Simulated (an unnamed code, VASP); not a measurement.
ZnSnN in VASP and in the unnamed code

Contents of INCAR:

```
SYSTEM = ZnSnN
PREC     = Accurate       ! precision mode
ENCUT    = 600            ! plane-wave cutoff, eV
EDIFF    = 1E-6           ! SCF threshold, eV
ISMEAR   = 0              ! smearing method
SIGMA    = 0.1            ! smearing width, eV
LREAL    = .False.        ! projectors in reciprocal space
LASPH    = .True.         ! aspherical terms in the spheres
NELM     = 80             ! most SCF steps
ALGO     = Normal         ! electronic algorithm
ISIF     = 3              ! what is computed and relaxed
LWAVE    = .False.        ! write WAVECAR
LCHARG   = .False.        ! write CHGCAR
GGA      = PE             ! functional
IBRION   = 2              ! ionic algorithm
NSW      = 90             ! ionic steps
EDIFFG   = -0.04          ! ionic threshold
```

File KPOINTS:

```
Automatic mesh
0
Gamma
  6 6 4
  0 0 0
```

File POSCAR:

```
ZnSnN
1.0
    3.3854096444      0.0000000000      0.0000000000
    0.1790178713      3.4284206026      0.0000000000
    0.0276889168      0.3880613122      4.4507995918
Zn Sn N
1 1 1
Direct
    0.5020283986      0.4794102461      0.5838758742
    0.0010233416      0.0170427313      0.0489665784
    0.4969482596      0.0035470227      0.3671575475
```

Input for the unnamed code:

```yaml
crystal:
  lattice:
    - [3.3854096444, 0.0, 0.0]
    - [0.1790178713, 3.4284206026, 0.0]
    - [0.0276889168, 0.3880613122, 4.4507995918]
  atoms:
    - { symbol: Zn, position: [0.5020283986, 0.4794102461, 0.5838758742] }
    - { symbol: Sn, position: [0.0010233416, 0.0170427313, 0.0489665784] }
    - { symbol: "N", position: [0.4969482596, 0.0035470227, 0.3671575475] }
basis:
  ecutwfc: 420
kpoints:
  mp_grid: { grid: [6, 6, 4] }
hamiltonian:
  xc: pbe
scf:
  occupations: { method: gaussian, width: 0.1 }
  lower_state_search: "off"
output:
  forces: true
  stress: true
  eigenvalues: true
relax:
  adjacent_minimum: "off"
  f_tol: 0.04
  max_steps: 70
  cell: { stress_tol: 0.4 }
```

Change from the starting cell: the structure that the rattled cell fell into.

Alike in both runs: task relaxation of cell and atoms; functional PBE; k mesh 6 × 6 × 4; occupations gaussian, width 0.1 eV; no spin polarisation.

|  | VASP | unnamed code |
| --- | --- | --- |
| version | VASP 6.6.1 | unnamed code |
| potentials or method | VASP PAW PBE potentials, release 64 (Zn, Sn_d, N), cutoff 600 eV | scalar-relativistic, plane waves, PAW |
| valence electrons in the cell | 31 | 31 |

VASP gave:

```
gap on the k mesh at the Fermi level, each at its own relaxed structure (eV) : none
relaxed volume (Å³/atom)                                                     : 17.45
relaxed length of the cell vector where the two differ most (Å)              : 3.439
```

Question: What did the unnamed code give for the same quantities?

Answer: gap on the k mesh at the Fermi level, each at its own relaxed structure (eV): none; relaxed volume (Å³/atom): 16.69; relaxed length of the cell vector where the two differ most (Å): 3.370.

A gap of «none» marks a metal or a gap that the smearing closes.

Time and hardware:

|  | VASP | unnamed code |
| --- | --- | --- |
| wall time | not given | 154 s |
| run on | 1 core | 1 thread |
| processor | Intel Xeon 6975P-C (Granite Rapids) | AMD EPYC (Zen 3) |
| launch command | `mpirun -np 1 vasp_std > vasp.out` | `dft run input.yaml --threads 1 --pin off --max-ram 2560MiB --backend cpu --events-out ev --progress --plain --runs-dir out` |

Each run was timed once on a shared host, so it is rough. The unnamed code's time covers its whole relaxation, of 12 steps. The unnamed code was a development build. These times show the scale of the cost.
